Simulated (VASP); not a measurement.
Input of a VASP 6.6.1 run:

Contents of INCAR:

```
SYSTEM = Pd
PREC = Accurate
ENCUT = 400
EDIFF = 1E-8
ISMEAR = -1
SIGMA = 0.08
LREAL = .False.
LASPH = .True.
NELM = 120
ALGO = Normal
ISIF = 2
LWAVE = .False.
LCHARG = .False.
GGA = PE
LEFG = .True.
NBANDS = 11
GGA_COMPAT = .False.
```

Contents of KPOINTS:

```
Automatic mesh
0
Gamma
  19 19 19
  0 0 0
```

File POSCAR:

```
Pd
1.0
    0.0000000000      1.9854159763      1.9854159763
    1.9854159763      0.0000000000      1.9854159763
    1.9854159763      1.9854159763      0.0000000000
Pd
1
Direct
    0.0000000000      0.0000000000      0.0000000000
```

Potentials or basis: VASP PAW PBE potentials, release 64 (Pd).

The run is started by

```sh
$ cat potpaw_PBE.64/Pd/POTCAR > POTCAR
$ mpirun -np 1 vasp_std > vasp.out
```

Question: Estimate the band gap on the k mesh.

Answer: Zero (bands 5 and 6 overlap by 1.42 eV).

Question: Estimate the pressure.

Answer: -3.7 GPa.

Caveat: the cell stands under tension.

The VASP run behind this needed 14 s (wall time) on one MPI rank of Intel Xeon 8481C. The host was shared with other jobs.
